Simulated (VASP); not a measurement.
Here is a VASP 6.6.1 calculation.

Contents of INCAR:

```
SYSTEM = Sb
PREC = Accurate
ENCUT = 400
EDIFF = 1E-8
ISMEAR = -1
SIGMA = 0.08
LREAL = .FALSE.
LASPH = .TRUE.
NELM = 120
ALGO = Normal
ISIF = 2
LWAVE = .FALSE.
LCHARG = .FALSE.
GGA = PS
LEFG = .TRUE.
NBANDS = 8
GGA_COMPAT = .FALSE.
```

KPOINTS

```
regular mesh
0
G
  12 12 12
  0 0 0
```

Contents of POSCAR:

```
Sb
1.0
    3.2232000000      0.0000000000      0.0000000000
    0.0000000000      3.2232000000      0.0000000000
    0.0000000000      0.0000000000      3.1600000000
Sb
1
Direct
    0.0000000000      0.0000000000      0.0000000000
```

Potentials or basis: VASP PAW PBE potentials, release 64 (Sb).

Launch:

```sh
$ cat potpaw_PBE.64/Sb/POTCAR > POTCAR
$ mpirun -np 1 vasp_std > vasp.out
```

**Question.** What does it give for the band gap on the k mesh?

**Answer.** Zero (an odd number of electrons rules out a gap without spin polarisation).

**Question.** What does it give for the pressure?

**Answer.** -6.0 GPa.

Stress tensor (GPa, compression positive):
```
-6.44  0.00  0.00
 0.00 -6.44  0.00
 0.00  0.00 -5.11
```

Caveat: the cell differs from its parent crystal (equal xx and yy strain of +2 %); the cell stands under tension; without QUAD_EFG the Cq values of the log hold for a quadrupole moment of 1 mb, not for the nuclei; the PAW data sets were made with another functional, which shifts forces and pressure a little; spin-orbit coupling is left out, which moves the levels of the heavy elements; an odd number of electrons without spin polarisation forces a metal; a magnetic or distorted state may lie lower.

Time and hardware: the VASP run behind this took 18 s on one MPI rank of Intel Xeon 8481C. The host was shared with other jobs.
